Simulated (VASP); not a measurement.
# NiH3 (Fm-3m) in VASP: relaxation of cell and atoms with PBE

Aim: the relaxation of cell and atoms of NiH3 with PBE.

Everything below comes from runs of VASP 6.6.1. Logs are shortened: lines on timing, memory, paths and dates and some standing lists are left out, and cuts for length are marked.

**1. The cell of the first run**

Symmetry: Fm-3m, No. 225, cubic system. The conventional cell has a = 5.134 Å, b = 5.134 Å, c = 5.134 Å, α = 90.00°, β = 90.00°, γ = 90.00°. Within 2.9 Å of Ni (site symmetry m-3m) lie 14 H at 2.22 to 2.57 Å. Within 2.9 Å of H (site symmetry -43m) lie 4 Ni at 2.22 Å and 10 H at 2.22 to 2.57 Å. Within 2.9 Å of H (site symmetry m-3m) lie 8 H at 2.22 Å and 6 Ni at 2.57 Å.

The cell was generated, and may not be a known phase.

**2. Relaxation of cell and atoms, PBE, collinear spin, ferromagnetic start**

INCAR

```
SYSTEM = NiH3
  ALGO = Normal
  EDIFF = 1E-7
  EDIFFG = -0.08
  ENCUT = 600
  GGA = PE
  GGA_COMPAT = .FALSE.
  IBRION = 2
  ISIF = 3
  ISMEAR = 0
  ISPIN = 2
  LASPH = .TRUE.
  LCHARG = .FALSE.
  LMAXMIX = 4
  LORBIT = 11
  LREAL = .FALSE.
  LWAVE = .FALSE.
  MAGMOM = 2 0 0 0
  NELM = 200
  NELMIN = 4
  NSW = 36
  PREC = Accurate
  SIGMA = 0.15
```

KPOINTS

```
k-points
0
G
  5 5 5
  0 0 0
```

POSCAR

```
NiH3
1.0
    0.0000000000      2.5670933400      2.5670933400
    2.5670933400      0.0000000000      2.5670933400
    2.5670933400      2.5670933400      0.0000000000
Ni H
1 3
Direct
    0.0000000000      0.0000000000      0.0000000000
    0.2500000000      0.2500000000      0.2500000000
    0.7500000000      0.7500000000      0.7500000000
    0.5000000000      0.5000000000      0.5000000000
```

Potentials or basis: VASP PAW PBE potentials, release 64 (Ni, H).

Run with:

```bash
> cat potpaw_PBE.64/Ni/POTCAR potpaw_PBE.64/H/POTCAR > POTCAR
> mpirun -np 1 vasp_std > vasp.out
```

OUTCAR:

```text
SYSTEM = NiH3
   EDIFF = 1E-7
   EDIFFG = -0.08
   ENCUT = 600
   GGA = PE
   IBRION = 2
   ISIF = 3
   ISMEAR = 0
   ISPIN = 2
   LASPH = .TRUE.
   LORBIT = 11
   LREAL = .FALSE.
   NELM = 200
   NELMIN = 4
   NSW = 36
   PREC = Accurate

 ion  position               nearest neighbor table
   1  0.000  0.000  0.000-
   2  0.250  0.250  0.250-
   3  0.750  0.750  0.750-
   4  0.500  0.500  0.500-

  LATTYP: Found a face centered cubic cell.
 ALAT       =     5.1341866800

  Lattice vectors:

 A1 = (   0.0000000000,   2.5670933400,   2.5670933400)
 A2 = (   2.5670933400,   0.0000000000,   2.5670933400)
 A3 = (   2.5670933400,   2.5670933400,   0.0000000000)

Analysis of symmetry for initial positions (statically):
=====================================================================
 Subroutine PRICEL returns:
 Original cell was already a primitive cell.

 Routine SETGRP: Setting up the symmetry group for a
 face centered cubic supercell.

 Subroutine GETGRP returns: Found 48 space group operations
 (whereof 48 operations were pure point group operations)
 out of a pool of 48 trial point group operations.

The static configuration has the point symmetry O_h .

Analysis of symmetry for dynamics (positions and initial velocities):
=====================================================================
 Subroutine PRICEL returns:
 Original cell was already a primitive cell.

 Routine SETGRP: Setting up the symmetry group for a
 face centered cubic supercell.

 Subroutine GETGRP returns: Found 48 space group operations
 (whereof 48 operations were pure point group operations)
 out of a pool of 48 trial point group operations.

The dynamic configuration has the point symmetry O_h .

Analysis of structural, dynamic, and magnetic symmetry:
=====================================================================
 Subroutine PRICEL returns:
 Original cell was already a primitive cell.

 Routine SETGRP: Setting up the symmetry group for a
 face centered cubic supercell.

 Subroutine GETGRP returns: Found 48 space group operations
 (whereof 48 operations were pure point group operations)
 out of a pool of 48 trial point group operations.

The overall configuration has the point symmetry O_h .

 Subroutine INISYM returns: Found 48 space group operations
 (whereof 48 operations are pure point group operations),
 and found     1 'primitive' translations

----------------------------------------------------------------------------------------

                                     Primitive cell

  volume of cell :      33.8341

  direct lattice vectors                    reciprocal lattice vectors
     0.000000000  2.567093340  2.567093340    -0.194772816  0.194772816  0.194772816
     2.567093340  0.000000000  2.567093340     0.194772816 -0.194772816  0.194772816
     2.567093340  2.567093340  0.000000000     0.194772816  0.194772816 -0.194772816

  length of vectors
     3.630418217  3.630418217  3.630418217     0.337356414  0.337356414  0.337356414

  position of ions in fractional coordinates (direct lattice)
     0.000000000  0.000000000  0.000000000
     0.250000000  0.250000000  0.250000000
     0.750000000  0.750000000  0.750000000
     0.500000000  0.500000000  0.500000000

  ion indices of the primitive-cell ions
   primitive index   ion index
                 1           1
                 2           2
                 3           3
                 4           4

----------------------------------------------------------------------------------------

 KPOINTS: k-points

Automatic generation of k-mesh.
 Grid dimensions read from file:
 generate k-points for:    5    5    5

 Generating k-lattice:

  Cartesian coordinates                     Fractional coordinates (reciprocal lattice)
    -0.038954563  0.038954563  0.038954563     0.200000000  0.000000000  0.000000000
     0.038954563 -0.038954563  0.038954563     0.000000000  0.200000000  0.000000000
     0.038954563  0.038954563 -0.038954563     0.000000000  0.000000000  0.200000000

  Length of vectors
     0.067471283  0.067471283  0.067471283

  Shift w.r.t. Gamma in fractional coordinates (k-lattice)
     0.000000000  0.000000000  0.000000000

 Subroutine IBZKPT returns following result:
 ===========================================

 Found     10 irreducible k-points:

 Following reciprocal coordinates:
            Coordinates               Weight
  0.000000  0.000000  0.000000      1.000000
  0.200000  0.000000  0.000000      8.000000
  0.400000  0.000000  0.000000      8.000000
  0.200000  0.200000  0.000000      6.000000
  0.400000  0.200000  0.000000     24.000000
 -0.400000  0.200000  0.000000     24.000000
 -0.200000  0.200000  0.000000     12.000000
  0.400000  0.400000  0.000000      6.000000
 -0.400000  0.400000  0.000000     12.000000
 -0.400000  0.400000  0.200000     24.000000
   k-points           NKPTS =     10   k-points in BZ     NKDIM =     10   number of bands    NBANDS=     11
   number of dos      NEDOS =    301   number of ions     NIONS =      4
   total plane-waves  NPLWV =  27000
   dimension x,y,z NGX =    30 NGY =   30 NGZ =   30
   dimension x,y,z NGXF=    60 NGYF=   60 NGZF=   60
   ions per type =               1   3
   NGX,Y,Z   is equivalent  to a cutoff of  13.74, 13.74, 13.74 a.u.
   NGXF,Y,Z  is equivalent  to a cutoff of  27.48, 27.48, 27.48 a.u.
 SYSTEM =  NiH3
   PREC   = accura    normal or accurate (medium, high low for compatibility)
   ISTART =      0    job   : 0-new  1-cont  2-samecut
   ICHARG =      2    charge: 1-file 2-atom 10-const
   ISPIN  =      2    spin polarized calculation?
   LNONCOLLINEAR =      F non collinear calculations
   LSORBIT =      F    spin-orbit coupling
   LASPH  =      T    aspherical Exc in radial PAW
   ENCUT  =  600.0 eV  44.10 Ry    6.64 a.u.   7.25  7.25  7.25*2*pi/ulx,y,z
   NELM   =    200;   NELMIN=  4; NELMDL= -5     # of ELM steps
   EDIFF  = 0.1E-06   stopping-criterion for ELM
   LREAL  =      F    real-space projection
   EDIFFG = -.8E-01   stopping-criterion for IOM
   NSW    =     36    number of steps for IOM
   IBRION =      2    ionic relax: 0-MD 1-quasi-New 2-CG
   NFREE  =      1    steps in history (QN), initial steepest desc. (CG)
   ISIF   =      3    stress and relaxation
   ISYM   =      2    0-nonsym 1-usesym 2-fastsym
   POTIM  = 0.5000    time-step for ionic-motion
   TEBEG  =    0.0;   TEEND  =   0.0 temperature during run
   PSTRESS=    0.0 pullay stress
   NELECT =      13.0000    total number of electrons
   NUPDOWN=      -1.0000    fix difference up-down
   EMIN   =  10.00;   EMAX   =-10.00  energy-range for DOS
   EFERMI =   0.00;   METHOD = LEGACY
   ISMEAR =     0;   SIGMA  =   0.15  broadening in eV -4-tet -1-fermi 0-gaus
   EFERMI_NEDOS =   21; number of points for ismear=-14 and -15
   IALGO  =     38    algorithm
   IMIX   =      4    mixing-type and parameters
     AMIX     =   0.40;   BMIX     =  1.00
     AMIX_MAG =   1.60;   BMIX_MAG =  1.00
  volume/ion in A,a.u.               =       8.46        57.08
  Fermi-wavevector in a.u.,A,eV,Ry     =   1.190157  2.249071 19.272298  1.416474
  Thomas-Fermi vector in A             =   2.326248
   LORBIT       =     11    0 simple, 1 ext, 2 COOP (PROOUT), +10 PAW based schemes
   GGA     = PE    functional components
   LHFCALC =     F    Hartree Fock is set to
   AEXX    =    0.0000 exact exchange contribution
   IVDW    =     0    specifies the selected vdW correction
   LEPSILON=     F    determine dielectric tensor
   LRPA    =     F    only Hartree local field effects (RPA)
 conjugate gradient relaxation of ions
 spin polarized calculation
 Gauss-broadening in eV      SIGMA  =   0.15
  energy-cutoff  :      600.00
  volume of cell :       33.83
 maximum number of plane-waves:      1143
 NGX is ok and might be reduce to    30
   NGX = 15   NGY = 15   NGZ = 15

--------------------------------------- Ionic step        1  -------------------------------------------

 number of electron      12.9999993 magnetization       0.1303952

 Free energy of the ion-electron system (eV)
  ---------------------------------------------------
  ext. energy  EPLUGINS =         0.00000000
  ---------------------------------------------------
  free energy    TOTEN  =       -11.16371243 eV

  energy without entropy =      -11.13035970  energy(sigma->0) =      -11.14703606

 E-fermi :   2.2405     XC(G=0):  -9.8110

 val. band max:        2.2273892038   @ k =  -0.4000   0.4000   0.2000
 cond. band min:       2.2582937871   @ k =  -0.4000   0.4000   0.2000
 fundamental gap:      0.0309045832
 Fermi energy:         2.2404718368

 spin component 1

 k-point     1 :       0.0000    0.0000    0.0000
  band No.  band energies     occupation
      1      -6.9300      1.00000
      2       0.5824      1.00000
      3       0.5824      1.00000
      4       0.5824      1.00000
      5       0.8867      1.00000
      6       0.8867      1.00000
      7       3.0357      0.00000
      8       4.6902      0.00000
      9      12.4042      0.00000
     10      12.4042      0.00000
     11      12.4042      0.00000
[... 1042 lines left out ...]
  FREE ENERGIE OF THE ION-ELECTRON SYSTEM (eV)
  ---------------------------------------------------
  free  energy   TOTEN  =       -13.0005902067 eV

  energy  without entropy=      -12.9806735127  energy(sigma->0) =      -12.99063186

--------------------------------------- Ionic step        6  -------------------------------------------

 number of electron      13.0000000 magnetization       0.0000004

 number of electron      13.0000000 magnetization      -0.0000003

 Free energy of the ion-electron system (eV)
  ---------------------------------------------------
  ext. energy  EPLUGINS =         0.00000000
  ---------------------------------------------------
  free energy    TOTEN  =       -13.02021540 eV

  energy without entropy =      -12.99864960  energy(sigma->0) =      -13.00943250

 E-fermi :   7.7031     XC(G=0): -12.1546

 val. band max:        7.6540043309   @ k =  -0.4000   0.4000   0.2000
 cond. band min:       7.8456533571   @ k =  -0.4000   0.4000   0.2000
 fundamental gap:      0.1916490261
 Fermi energy:         7.7031070099

 spin component 1

 k-point     1 :       0.0000    0.0000    0.0000
  band No.  band energies     occupation
      1      -6.6639      1.00000
      2       4.4320      1.00000
      3       4.4320      1.00000
      4       4.4320      1.00000
      5       5.1554      1.00000
      6       5.1554      1.00000
      7       8.6821      0.00000
      8      11.8615      0.00000
      9      20.7403      0.00000
     10      20.7403      0.00000
     11      20.7403      0.00000
[... 289 lines left out ...]
 POSITION                                       TOTAL-FORCE (eV/Angst)
 -----------------------------------------------------------------------------------
      0.00000      0.00000      0.00000        -0.000000     -0.000000      0.000000
      1.07737      1.07737      1.07737         0.000000      0.000000      0.000000
      3.23211      3.23211      3.23211        -0.000000     -0.000000     -0.000000
      2.15474      2.15474      2.15474        -0.000000     -0.000000      0.000000
 -----------------------------------------------------------------------------------
    total drift:                                0.000000     -0.000000     -0.000000

  FREE ENERGIE OF THE ION-ELECTRON SYSTEM (eV)
  ---------------------------------------------------
  free  energy   TOTEN  =       -13.0202153976 eV

  energy  without entropy=      -12.9986495951  energy(sigma->0) =      -13.00943250

 reached required accuracy - stopping structural energy minimisation

 total charge

# of ion       s       p       d       tot
------------------------------------------
    1        0.347   0.447   8.503   9.298
    2        0.474   0.026   0.000   0.499
    3        0.474   0.026   0.000   0.499
    4        0.381   0.022   0.000   0.403
--------------------------------------------------
tot          1.675   0.521   8.503  10.699

 magnetization (x)

# of ion       s       p       d       tot
------------------------------------------
    1        0.000   0.000   0.000   0.000
    2       -0.000  -0.000   0.000  -0.000
    3       -0.000  -0.000   0.000  -0.000
    4       -0.000  -0.000   0.000  -0.000
--------------------------------------------------
tot          0.000   0.000   0.000   0.000
```

It took 3.4 min on 1 thread of Intel Xeon 8259CL, shared host; peak memory 0.2 GiB.

What came out:

```yaml
Free_energy: -13.0202 eV
Relaxed_volume: 5.00 Å³/atom
Relaxed_cell: a = 3.047 Å, b = 3.047 Å, c = 3.047 Å, α = 60.00°, β = 60.00°, γ = 60.00°
Space_group_after_relaxing_to_0.1_Å: Fm-3m (No. 225)
Energy_gained_by_relaxing: 464.1 meV/atom
Ionic_steps: 6
Pressure_after_relaxing: -1.3 GPa
Net_moment: 0.00 μB per cell
Valence_electrons_inside_the_program's_atomic_spheres: Ni 9.30; H 0.50, 0.40 (each value once)
```

The path:
```tsv
step	energy change (eV)	largest force (eV/Å)	pressure (GPa)	volume (Å³)
1	0.0000	0.0000	-26.98	33.83
2	-1.0835	0.0000	-25.19	27.33
3	0.5247	0.0000	159.26	12.90
4	-1.6688	0.0000	-16.72	23.02
5	-1.8369	0.0000	7.64	18.95
6	-1.8565	0.0000	-1.31	20.01
```

Final structure:
```cif
data_structure
_symmetry_space_group_name_H-M 'P 1'
_symmetry_Int_Tables_number 1
_cell_length_a 3.0473
_cell_length_b 3.0473
_cell_length_c 3.0473
_cell_angle_alpha 60.000
_cell_angle_beta 60.000
_cell_angle_gamma 60.000
_cell_volume 20.01
loop_
_atom_site_label
_atom_site_type_symbol
_atom_site_fract_x
_atom_site_fract_y
_atom_site_fract_z
_atom_site_occupancy
Ni1 Ni 0.00000 0.00000 0.00000 1
H1 H 0.25000 0.25000 0.25000 1
H2 H 0.75000 0.75000 0.75000 1
H3 H 0.50000 0.50000 0.50000 1
```

Caveat: the k points lie up to 0.51 Å⁻¹ apart in the final cell; the volume moved by over 15 % at a fixed basis, so the end points are rough; the moments typed at the start vanished in this run.
